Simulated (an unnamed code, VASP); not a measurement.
## SrO: VASP beside the unnamed code

File INCAR:

```
PREC     = Accurate       # precision mode
ENCUT    = 520            # plane-wave cutoff, eV
EDIFF    = 1E-6           # SCF threshold, eV
ISMEAR   = 0              # smearing method
SIGMA    = 0.1            # smearing width, eV
LREAL    = F              # projectors in reciprocal space
LASPH    = T              # aspherical terms in the spheres
NELM     = 60             # most SCF steps
ALGO     = Normal         # electronic algorithm
ISIF     = 2              # what is computed and relaxed
LWAVE    = F              # write WAVECAR
LCHARG   = F              # write CHGCAR
GGA      = CA             # functional
NBANDS   = 15             # bands
```

KPOINTS

```
regular mesh
0
Gamma
  6 6 6
```

File POSCAR:

```
SrO
1.0
    0.0000000000      2.5806600000      2.5806600000
    2.5806600000      0.0000000000      2.5806600000
    2.5806600000      2.5806600000      0.0000000000
Sr O
1 1
Direct
    0.0000000000      0.0000000000      0.0000000000
    0.5000000000      0.5000000000      0.5000000000
```

Input for the unnamed code:

```yaml
crystal:
  lattice:
    - [0.0, 2.58066, 2.58066]
    - [2.58066, 0.0, 2.58066]
    - [2.58066, 2.58066, 0.0]
  atoms:
    - { symbol: Sr, position: [0.0, 0.0, 0.0] }
    - { symbol: O, position: [0.5, 0.5, 0.5] }
basis:
  ecutwfc: 420
kpoints:
  mp_grid: { grid: [6, 6, 6] }
hamiltonian:
  xc: lda
  pseudopotentials: { kind: paw, paw: { folder: soft_1 } }
scf:
  occupations: { method: gaussian, width: 0.1 }
output:
  forces: true
  stress: true
  eigenvalues: true
```

Alike in both runs: task single point; functional LDA; k mesh 6 × 6 × 6; occupations gaussian, width 0.1 eV; no spin polarisation.

```csv
,VASP,unnamed code
version,VASP 6.6.1,unnamed code
potentials or method,"VASP PAW LDA potentials, release 64 (Sr_sv, O), cutoff 520 eV","scalar-relativistic, plane waves, PAW"
valence electrons in the cell,16,16
```

The unnamed code gave:

* gap on the k mesh at the Fermi level (eV): 3.16
* least direct gap on the mesh (eV): 3.25
* pressure (GPa): -5.2

**Question.** Which values does VASP return?

**Answer.** gap on the k mesh at the Fermi level (eV): 3.11; least direct gap on the mesh (eV): 3.20; pressure (GPa): -4.6.

LDA's correlation is that of Perdew and Zunger in VASP and of Perdew and Wang (1992) in the unnamed code.

Cost of the runs:

- unnamed code: 0.19 s of wall time on 4 threads of an AMD EPYC 9R45 (Zen 5), started by `dft run input.yaml --threads 4 --pin off --max-ram 10240MiB --backend cpu --events-out ev --progress --plain --runs-dir out`.

Each run was timed once on a shared host, so it is rough. A run may also have computed things that aren't shown. The unnamed code was a development build.
